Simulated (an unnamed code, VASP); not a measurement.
One calculation of BP, two programs

INCAR

```
ALGO     = Normal         # electronic algorithm
EDIFF    = 1E-6           # SCF threshold, eV
ENCUT    = 500            # plane-wave cutoff, eV
GGA      = PE             # functional
GGA_COMPAT= F            
ISIF     = 2              # what is computed and relaxed
ISMEAR   = -1             # smearing method
LASPH    = T              # aspherical terms in the spheres
LCHARG   = F              # write CHGCAR
LREAL    = F              # projectors in reciprocal space
LWAVE    = F              # write WAVECAR
NBANDS   = 11             # bands
NELM     = 120            # most SCF steps
PREC     = Accurate       # precision mode
SIGMA    = 0.05           # smearing width, eV
```

KPOINTS

```
k-points
0
Gamma
  8 8 8
```

POSCAR

```
BP
1.0
    0.0037816667      2.2690000000      2.2690000000
    2.2690000000      0.0037816667      2.2690000000
    2.2727816667      2.2727816667      0.0000000000
B P
1 1
Direct
    0.0000000000      0.0000000000      0.0000000000
    0.2500000000      0.2500000000      0.2500000000
```

Input for the unnamed code:

```yaml
crystal:
  lattice:
    - [0.0037816666666666676, 2.269, 2.269]
    - [2.269, 0.0037816666666666676, 2.269]
    - [2.272781666666667, 2.272781666666667, 0.0]
  atoms:
    - { symbol: B, position: [0.0, 0.0, 0.0] }
    - { symbol: P, position: [0.25, 0.25, 0.25] }
basis:
  ecutwfc: 550.0
kpoints:
  mp_grid:
    grid: [8, 8, 8]
hamiltonian:
  pseudopotentials:
    kind: paw
scf:
  convergence:
    dr2_threshold: 1.0e-09
  occupations:
    method: fermi_dirac
    width: 0.05
output:
  stress: true
```

Alike in both runs: task single point; functional PBE; k mesh 8 × 8 × 8; occupations fermi-dirac, width 0.05 eV; no spin polarisation.

|  | VASP | unnamed code |
| --- | --- | --- |
| version | VASP 6.6.1 | unnamed code |
| potentials or method | VASP PAW PBE potentials, release 64 (B, P), cutoff 500 eV | plane waves, PAW |
| valence electrons in the cell | 8 | 8 |

|  | VASP | unnamed code | unnamed code less VASP |
| --- | --- | --- | --- |
| pressure (GPa) | 0.9 | 1.1 | +0.22 |
| traceless stress, the component that is largest in VASP (GPa) | -0.69 | -0.69 | +0.001 |

The unnamed code's warnings: stress scf threshold loose.
